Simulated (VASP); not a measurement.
## RbTaS2: single point with PBE

RbTaS2:

```
CELL_PARAMETERS angstrom
4.83212 0.00000 0.00000
0.00000 4.83212 0.00000
0.00000 0.00000 4.46401
ATOMIC_POSITIONS crystal
Rb 0.50000 0.50000 0.50000
Ta 0.00000 0.00000 0.00000
S 0.50000 0.00000 0.00000
S 0.00000 0.50000 0.00000
```

* Program: VASP 6.6.1
* Task: single point
* Functional: PBE
* Potentials or basis: VASP PAW PBE potentials, release 64 (Rb_sv, Ta_pv, S)
* Cutoff: 520 eV
* k mesh: 4 × 4 × 4
* Occupations: gaussian, width 0.1 eV
* Spin: collinear spin
* Starting moments: [0.0, 1.0, 0.0, 0.0] μB

| Item | Value |
| --- | --- |
| Pressure | 0.0 GPa |
| Net moment | 0.78 μB per cell |
| Site moments | Rb +0.00; Ta +0.51; S -0.03 μB |
| Valence electrons inside the program's atomic spheres | Rb 7.34; Ta 8.66; S 3.77 |

Stress tensor (GPa, compression positive):
```
-0.03  0.00  0.00
 0.00 -0.03  0.00
 0.00  0.00  0.11
```

Levels at points of the mesh, in eV from the Fermi level:
Spin up:
```
           k point  band 14  band 15  band 16  band 17  band 18  band 19
(0.00, 0.00, 0.00)    -1.59    -1.36    -1.36    -0.93    -0.29    -0.29
(0.50, 0.00, 0.00)    -2.81    -2.58    -1.21    -0.19     1.97     2.17
(0.50, 0.50, 0.00)    -3.40    -1.19    -0.67     2.29     2.29     2.42
(0.00, 0.00, 0.50)    -1.51    -1.51    -0.84    -0.60    -0.60     0.67
(0.50, 0.00, 0.50)    -2.80    -2.25    -0.71     0.68     1.91     2.04
(0.50, 0.50, 0.50)    -3.51    -0.56     0.68     0.77     2.17     2.17
```
Spin down:
| k point | band 12 | band 13 | band 14 | band 15 | band 16 | band 17 | band 18 | band 19 | band 20 | band 21 |
| --- | --- | --- | --- | --- | --- | --- | --- | --- | --- | --- |
| (0.00, 0.00, 0.00) | -2.60 | -1.84 | -1.37 | -1.37 | -0.93 | -0.71 | 0.27 | 0.27 | 1.74 | 2.82 |
| (0.50, 0.00, 0.00) | -3.23 | -3.01 | -2.83 | -2.59 | -0.50 | 0.38 | 2.14 | 2.37 | 2.77 | 3.73 |
| (0.50, 0.50, 0.00) | -5.14 | -3.28 | -3.28 | -0.71 | -0.50 | 2.63 | 2.75 | 2.75 | 5.17 | 5.37 |
| (0.00, 0.00, 0.50) | -3.91 | -2.59 | -1.51 | -1.51 | -0.61 | -0.04 | -0.04 | 1.37 | 1.87 | 3.50 |
| (0.50, 0.00, 0.50) | -3.71 | -3.09 | -2.77 | -2.27 | -0.16 | 1.37 | 2.09 | 2.49 | 2.54 | 3.09 |
| (0.50, 0.50, 0.50) | -4.41 | -3.37 | -3.37 | -0.60 | 1.15 | 1.52 | 2.63 | 2.63 | 2.95 | 5.11 |

It took 40 s on 1 thread of Intel(R) Xeon(R) 6975P-C (Granite Rapids), on a shared host, peak memory 0.29 GiB.

Caveat: a moment this small can come from the mesh or the smearing; spin-orbit coupling is left out, which moves the levels of the heavy elements.
